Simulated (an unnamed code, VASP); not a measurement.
Given: the input of a run of VASP 6.6.1 on TaC.

The input INCAR:

```
ALGO = Normal ; EDIFF = 1E-6
ENCUT = 700 ; GGA_COMPAT = False
ISIF = 2 ; ISMEAR = -1
LASPH = True ; LCHARG = False
LREAL = False ; LWAVE = False
NBANDS = 16 ; NELM = 120
PREC = Accurate ; SIGMA = 0.05
```

File KPOINTS:

```
k-points
0
Gamma
  10 10 10
```

Contents of POSCAR:

```
TaC
1.0
    0.0000000000      2.2080800874      2.2080800874
    2.2080800874      0.0000000000      2.2080800874
    2.2080800874      2.2080800874      0.0000000000
Ta C
1 1
Direct
    0.0000000000      0.0000000000      0.0000000000
    0.5000000000      0.5000000000      0.5000000000
```

Potentials or basis: VASP PAW LDA potentials, release 64 (Ta_sv_GW, C).

The run is started by

```sh
$ cat potpaw_LDA.64/Ta_sv_GW/POTCAR potpaw_LDA.64/C/POTCAR > POTCAR
$ mpirun -np 1 vasp_std > vasp.out
```

Question: Translate it to the unnamed code. Potentials there: unnamed-code PAW.

Answer: As run (the cutoff follows the program's own potentials):

Contents of input.yaml:

```yaml
crystal:
  lattice:
    - [0.0, 2.2080800874, 2.2080800874]
    - [2.2080800874, 0.0, 2.2080800874]
    - [2.2080800874, 2.2080800874, 0.0]
  atoms:
    - { symbol: Ta, position: [0.0, 0.0, 0.0] }
    - { symbol: C, position: [0.5, 0.5, 0.5] }
hamiltonian:
  xc: lda
  pseudopotentials: { kind: paw }
kpoints:
  mp_grid: { grid: [10, 10, 10] }
scf:
  occupations: { method: fermi_dirac, width: 0.05 }
output:
  forces: true
  stress: true
  eigenvalues: true
```

Potentials or basis: unnamed-code PAW.

Command:

```sh
$ dft run input.yaml --threads 1 --pin off --max-ram 3584MiB --backend cpu --events-out ev --progress --plain --runs-dir out
```

Both were run:

|  | VASP | unnamed code | unnamed code less VASP |
| --- | --- | --- | --- |
| gap on the k mesh at the Fermi level (eV) | none | none | - |
| pressure (GPa) | 0.4 | -0.7 | -1.04 |

LDA's correlation is that of Perdew and Zunger in VASP and of Perdew and Wang (1992) in the unnamed code. A gap of «none» marks a metal or a gap that the smearing closes.

Spin-orbit coupling is off throughout.

Run times:

- unnamed code: 0.76 s of wall time on 2 threads of an Arm Neoverse V1, started by `dft run input.yaml --threads 2 --pin off --max-ram 5632MiB --backend cpu --events-out ev --progress --plain --runs-dir out`.

Each time is that of a single run on a host shared with other jobs, which can slow it. A run may also have computed things that aren't shown. The unnamed code was a development build.
